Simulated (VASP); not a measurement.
# Ag in VASP: single point with PBE

Aim: the single point of Ag with PBE.

Program: VASP 6.6.1. These are calculated values, not measurements. Logs are shortened: lines on timing, memory, paths and dates and some standing lists are left out, and cuts for length are marked.

## Step 1: The cell of the first run

The cell holds a disordered packing, 9 atoms: a = 5.223 Å, b = 5.112 Å, c = 6.252 Å, α = 76.89°, β = 93.89°, γ = 97.94°.

## Step 2: Single point, PBE

INCAR reads:

```
SYSTEM = Ag
  PREC = Accurate
  ENCUT = 520
  EDIFF = 1E-7
  ISMEAR = 0
  SIGMA = 0.1
  LREAL = .FALSE.
  LASPH = .TRUE.
  NELM = 80
  ALGO = Normal
  ISIF = 2
  LWAVE = .FALSE.
  LCHARG = .TRUE.
  GGA = PE
  LELF = .TRUE.
  LVHAR = .TRUE.
  NBANDS = 60
  ISYM = 0
```

KPOINTS reads:

```
Automatic mesh
0
Gamma
  3 3 2
  0 0 0.5
```

POSCAR reads:

```
Ag
1.0
    5.2087889092     -0.3509064907     -0.1433229788
   -0.3500075148      5.0627912462      0.6118044021
   -0.2092108763      0.6668248753      6.2124223598
Ag
9
Direct
    0.8812024629      0.8793936441      0.6339567002
    0.5478742974      0.5460671494      0.9673017022
    0.2145551113      0.2127334247      0.3006329944
    0.4367753115      0.1016235820      0.7450826992
    0.9923314490      0.3238457396      0.8561899514
    0.7701042371      0.4349519187      0.4117418856
    0.3256566774      0.6571785668      0.5228482080
    0.1034270051      0.7682821756      0.0784026280
    0.6590140721     -0.0094762062      0.1895269593
```

Potentials or basis: VASP PAW PBE potentials, release 64 (Ag).

On the command line:

```console
$ cat potpaw_PBE.64/Ag/POTCAR > POTCAR
$ mpirun -np 1 vasp_std > vasp.out
```

OUTCAR:

```text
SYSTEM = Ag
   PREC = Accurate
   ENCUT = 520
   EDIFF = 1E-7
   ISMEAR = 0
   LREAL = .FALSE.
   LASPH = .TRUE.
   NELM = 80
   ISIF = 2
   GGA = PE
   ISYM = 0

 ion  position               nearest neighbor table
   1  0.881  0.879  0.634-   2 2.89   3 2.89   6 2.90   5 2.90   9 2.90   8 2.90   4 2.91   7 2.91
                             6 2.98   5 2.98   7 3.06   4 3.06
   2  0.548  0.546  0.967-   3 2.89   1 2.89   4 2.90   9 2.90   6 2.90   7 2.90   8 2.91   5 2.91
                             4 2.98   9 2.98   5 3.06   8 3.06
   3  0.215  0.213  0.301-   2 2.89   1 2.89   7 2.90   8 2.90   5 2.90   4 2.90   6 2.91   9 2.91
                             7 2.98   8 2.98   9 3.06   6 3.06
   4  0.437  0.102  0.745-   8 2.89   6 2.89   2 2.90   7 2.90   3 2.90   9 2.90   1 2.91   5 2.91
                             2 2.98   7 2.98   5 3.06   1 3.06
   5  0.992  0.324  0.856-   9 2.89   7 2.89   8 2.90   1 2.90   3 2.90   6 2.90   4 2.91   2 2.91
                             8 2.98   1 2.98   2 3.06   4 3.06
   6  0.770  0.435  0.412-   8 2.89   4 2.89   9 2.90   1 2.90   2 2.90   5 2.90   3 2.91   7 2.91
                             1 2.98   9 2.98   3 3.06   7 3.06
   7  0.326  0.657  0.523-   5 2.89   9 2.89   3 2.90   4 2.90   8 2.90   2 2.90   6 2.91   1 2.91
                             3 2.98   4 2.98   1 3.06   6 3.06
   8  0.103  0.768  0.078-   6 2.89   4 2.89   5 2.90   3 2.90   1 2.90   7 2.90   9 2.91   2 2.91
                             5 2.98   3 2.98   2 3.06   9 3.06
   9  0.659  0.991  0.190-   5 2.89   7 2.89   6 2.90   2 2.90   1 2.90   4 2.90   8 2.91   3 2.91
                             2 2.98   6 2.98   3 3.06   8 3.06

IMPORTANT INFORMATION: All symmetrisations will be switched off!
NOSYMM: (Re-)initialisation of all symmetry stuff for point group C_1.

----------------------------------------------------------------------------------------

                                     Primitive cell

  volume of cell :     160.8664

  direct lattice vectors                    reciprocal lattice vectors
     5.208788909 -0.350906491 -0.143322979     0.192981454  0.012721105  0.005133436
    -0.350007515  5.062791246  0.611804402     0.012957386  0.200969330 -0.021135157
    -0.209210876  0.666824875  6.212422360     0.003176103 -0.019498142  0.163167644

  length of vectors
     5.222562469  5.111620593  6.251609087     0.193468396  0.202492618  0.164359196

  position of ions in fractional coordinates (direct lattice)
     0.881202463  0.879393644  0.633956700
     0.547874297  0.546067149  0.967301702
     0.214555111  0.212733425  0.300632994
     0.436775311  0.101623582  0.745082699
     0.992331449  0.323845740  0.856189951
     0.770104237  0.434951919  0.411741886
     0.325656677  0.657178567  0.522848208
     0.103427005  0.768282176  0.078402628
     0.659014072  0.990523794  0.189526959

  ion indices of the primitive-cell ions
   primitive index   ion index
                 1           1
                 2           2
                 3           3
                 4           4
                 5           5
                 6           6
                 7           7
                 8           8
                 9           9

----------------------------------------------------------------------------------------

 KPOINTS: Automatic mesh

Automatic generation of k-mesh.
 Grid dimensions read from file:
 generate k-points for:    3    3    2

 Generating k-lattice:

  Cartesian coordinates                     Fractional coordinates (reciprocal lattice)
     0.064327151  0.004240368  0.001711145     0.333333333 -0.000000000  0.000000000
     0.004319129  0.066989777 -0.007045052     0.000000000  0.333333333 -0.000000000
     0.001588051 -0.009749071  0.081583822     0.000000000  0.000000000  0.500000000

  Length of vectors
     0.064489465  0.067497539  0.082179598

  Shift w.r.t. Gamma in fractional coordinates (k-lattice)
     0.000000000  0.000000000  0.500000000

 Subroutine IBZKPT returns following result:
 ===========================================

 Found      9 irreducible k-points:

 Following reciprocal coordinates:
            Coordinates               Weight
 -0.000000 -0.000000  0.250000      2.000000
  0.333333 -0.000000  0.250000      2.000000
 -0.333333  0.000000  0.250000      2.000000
 -0.000000  0.333333  0.250000      2.000000
  0.333333  0.333333  0.250000      2.000000
 -0.333333  0.333333  0.250000      2.000000
  0.000000 -0.333333  0.250000      2.000000
  0.333333 -0.333333  0.250000      2.000000
 -0.333333 -0.333333  0.250000      2.000000
   k-points           NKPTS =      9   k-points in BZ     NKDIM =      9   number of bands    NBANDS=     60
   number of dos      NEDOS =    301   number of ions     NIONS =      9
   total plane-waves  NPLWV =  76800
   dimension x,y,z NGX =    40 NGY =   40 NGZ =   48
   dimension x,y,z NGXF=    80 NGYF=   80 NGZF=   96
   ions per type =               9
   NGX,Y,Z   is equivalent  to a cutoff of  12.73, 13.01, 12.76 a.u.
   NGXF,Y,Z  is equivalent  to a cutoff of  25.47, 26.02, 25.53 a.u.
 SYSTEM =  Ag
   PREC   = accura    normal or accurate (medium, high low for compatibility)
   ISTART =      0    job   : 0-new  1-cont  2-samecut
   ICHARG =      2    charge: 1-file 2-atom 10-const
   ISPIN  =      1    spin polarized calculation?
   LNONCOLLINEAR =      F non collinear calculations
   LSORBIT =      F    spin-orbit coupling
   LASPH  =      T    aspherical Exc in radial PAW
   ENCUT  =  520.0 eV  38.22 Ry    6.18 a.u.   9.71  9.50 11.62*2*pi/ulx,y,z
   NELM   =     80;   NELMIN=  2; NELMDL= -5     # of ELM steps
   EDIFF  = 0.1E-06   stopping-criterion for ELM
   LREAL  =      F    real-space projection
   EDIFFG = 0.1E-05   stopping-criterion for IOM
   NSW    =      0    number of steps for IOM
   IBRION =     -1    ionic relax: 0-MD 1-quasi-New 2-CG
   NFREE  =      0    steps in history (QN), initial steepest desc. (CG)
   ISIF   =      2    stress and relaxation
   ISYM   =      0    0-nonsym 1-usesym 2-fastsym
   POTIM  = 0.5000    time-step for ionic-motion
   TEBEG  =    0.0;   TEEND  =   0.0 temperature during run
   PSTRESS=    0.0 pullay stress
   NELECT =      99.0000    total number of electrons
   NUPDOWN=      -1.0000    fix difference up-down
   EMIN   =  10.00;   EMAX   =-10.00  energy-range for DOS
   EFERMI =   0.00;   METHOD = LEGACY
   ISMEAR =     0;   SIGMA  =   0.10  broadening in eV -4-tet -1-fermi 0-gaus
   EFERMI_NEDOS =   21; number of points for ismear=-14 and -15
   IALGO  =     38    algorithm
   IMIX   =      4    mixing-type and parameters
     AMIX     =   0.40;   BMIX     =  1.00
     AMIX_MAG =   1.60;   BMIX_MAG =  1.00
  volume/ion in A,a.u.               =      17.87       120.62
  Fermi-wavevector in a.u.,A,eV,Ry     =   1.392509  2.631461 26.382816  1.939082
  Thomas-Fermi vector in A             =   2.516245
   LORBIT       =      0    0 simple, 1 ext, 2 COOP (PROOUT), +10 PAW based schemes
   GGA     = PE    functional components
   LHFCALC =     F    Hartree Fock is set to
   AEXX    =    0.0000 exact exchange contribution
   IVDW    =     0    specifies the selected vdW correction
   LEPSILON=     F    determine dielectric tensor
   LRPA    =     F    only Hartree local field effects (RPA)
 non-spin polarized calculation
 Gauss-broadening in eV      SIGMA  =   0.10
  energy-cutoff  :      520.00
  volume of cell :      160.87
 maximum number of plane-waves:      4346
   NGX = 19   NGY = 19   NGZ = 23

 number of electron      99.0000003 magnetization

 Free energy of the ion-electron system (eV)
  ---------------------------------------------------
  ext. energy  EPLUGINS =         0.00000000
  ---------------------------------------------------
  free energy    TOTEN  =       -24.54951295 eV

  energy without entropy =      -24.53978572  energy(sigma->0) =      -24.54464933

 E-fermi :   8.1506     XC(G=0): -11.9288

 val. band max:        7.8027266057   @ k =  -0.0000  -0.0000   0.2500
 cond. band min:       8.1811618702   @ k =  -0.3333   0.0000   0.2500
 fundamental gap:      0.3784352644
 Fermi energy:         8.1506278896

 k-point     1 :      -0.0000   -0.0000    0.2500
  band No.  band energies     occupation
      1       0.6545      2.00000
      2       1.8354      2.00000
      3       2.0973      2.00000
      4       2.1958      2.00000
      5       2.2206      2.00000
      6       2.4013      2.00000
[... 52 lines left out ...]
     59      14.0102      0.00000
     60      14.9428      0.00000

 k-point     2 :       0.3333   -0.0000    0.2500
  band No.  band energies     occupation
      1       1.3224      2.00000
      2       1.8004      2.00000
      3       1.8651      2.00000
      4       1.9631      2.00000
      5       1.9760      2.00000
      6       2.1426      2.00000
[... 52 lines left out ...]
     59      14.4452      0.00000
     60      14.5324      0.00000

 k-point     3 :      -0.3333    0.0000    0.2500
  band No.  band energies     occupation
      1       1.2351      2.00000
      2       1.8583      2.00000
      3       1.9356      2.00000
      4       2.0701      2.00000
      5       2.1240      2.00000
      6       2.1944      2.00000
[... 52 lines left out ...]
     59      13.7417      0.00000
     60      13.8702      0.00000

 k-point     4 :      -0.0000    0.3333    0.2500
  band No.  band energies     occupation
      1       1.1755      2.00000
      2       1.8058      2.00000
      3       1.8092      2.00000
      4       1.9894      2.00000
      5       2.2146      2.00000
      6       2.2564      2.00000
[... 52 lines left out ...]
     59      14.1149      0.00000
     60      14.4842      0.00000

 k-point     5 :       0.3333    0.3333    0.2500
  band No.  band energies     occupation
      1       1.8263      2.00000
      2       1.8839      2.00000
      3       1.9840      2.00000
      4       2.0478      2.00000
      5       2.0827      2.00000
      6       2.1151      2.00000
[... 52 lines left out ...]
     59      15.2719      0.00000
     60      15.9272      0.00000

 k-point     6 :      -0.3333    0.3333    0.2500
  band No.  band energies     occupation
      1       1.5454      2.00000
      2       1.8682      2.00000
      3       1.9523      2.00000
      4       2.0387      2.00000
      5       2.0433      2.00000
      6       2.1047      2.00000
[... 52 lines left out ...]
     59      16.5645      0.00000
     60      16.6868      0.00000

 k-point     7 :       0.0000   -0.3333    0.2500
  band No.  band energies     occupation
      1       1.5068      2.00000
      2       1.8869      2.00000
      3       1.9021      2.00000
      4       2.0705      2.00000
      5       2.1326      2.00000
      6       2.1353      2.00000
[... 52 lines left out ...]
     59      14.4091      0.00000
     60      15.0146      0.00000

 k-point     8 :       0.3333   -0.3333    0.2500
  band No.  band energies     occupation
      1       1.8875      2.00000
      2       1.9306      2.00000
      3       1.9830      2.00000
      4       2.1007      2.00000
      5       2.1041      2.00000
      6       2.1233      2.00000
[... 52 lines left out ...]
     59      14.6008      0.00000
     60      14.8916      0.00000

 k-point     9 :      -0.3333   -0.3333    0.2500
  band No.  band energies     occupation
      1       1.7817      2.00000
      2       1.8400      2.00000
      3       2.0159      2.00000
      4       2.0251      2.00000
      5       2.0648      2.00000
      6       2.0955      2.00000
[... 52 lines left out ...]
     59      15.2404      0.00000
     60      15.8874      0.00000

------------------------ aborting loop because EDIFF is reached ----------------------------------------

  FORCE on cell =-STRESS in cart. coord.  units (eV):
  Direction    XX          YY          ZZ          XY          YZ          ZX
  --------------------------------------------------------------------------------------
  -------------------------------------------------------------------------------------
  Total       -0.0795772     -0.1019930     -0.1327306     -0.0204947      0.0595250     -0.0140243
  in kB       -0.7925628     -1.0158171     -1.3219537     -0.2041204      0.5928493     -0.1396772
  external PRESSURE =      -1.0434445 kB  Pullay stress =       0.0000000 kB

 VOLUME and BASIS-vectors are now :
 -----------------------------------------------------------------------------
  energy-cutoff  :      520.00
  volume of cell :      160.87
      direct lattice vectors                 reciprocal lattice vectors
     5.208788909 -0.350906491 -0.143322979     0.192981454  0.012721105  0.005133436
    -0.350007515  5.062791246  0.611804402     0.012957386  0.200969330 -0.021135157
    -0.209210876  0.666824875  6.212422360     0.003176103 -0.019498142  0.163167644

 POSITION                                       TOTAL-FORCE (eV/Angst)
 -----------------------------------------------------------------------------------
      4.14957      4.56570      4.35013         0.000196      0.000029      0.000161
      2.46026      3.21739      6.26485         0.000243      0.000232     -0.000164
      0.98022      1.20221      1.96706        -0.000111     -0.000125     -0.000016
      2.08362      0.85807      4.62834        -0.000042     -0.000142     -0.000054
      4.87637      1.86228      5.37492        -0.000142     -0.000050     -0.000089
      3.77293      2.20640      2.71365         0.000071      0.000200      0.000070
      1.35687      3.56153      3.60354         0.000005      0.000102      0.000173
      0.25342      3.90564      0.94229         0.000063      0.000162      0.000043
      3.04632      4.90994      1.68898        -0.000284     -0.000408     -0.000125
 -----------------------------------------------------------------------------------
    total drift:                                0.000005     -0.000034      0.000024

  FREE ENERGIE OF THE ION-ELECTRON SYSTEM (eV)
  ---------------------------------------------------
  free  energy   TOTEN  =       -24.5495129486 eV

  energy  without entropy=      -24.5397857194  energy(sigma->0) =      -24.54464933
```

Run time: 35 s. Hardware: 1 thread of Intel Xeon 6975P-C (Granite Rapids), shared host; peak memory 0.27 GiB.

Results:

```yaml
Free_energy: -24.5495 eV
Pressure: -0.1 GPa
Band_gap_on_the_k_mesh: zero (an odd number of electrons rules out a gap without spin polarisation)
```

Stress tensor (GPa, compression positive):
```
-0.08 -0.02 -0.01
-0.02 -0.10  0.06
-0.01  0.06 -0.13
```

Caveat: the k points lie up to 0.52 Å⁻¹ apart, too coarse for converged energies and pressures of a metal.

The gap in the log of VASP goes by the Fermi energy; the results here count the filled bands.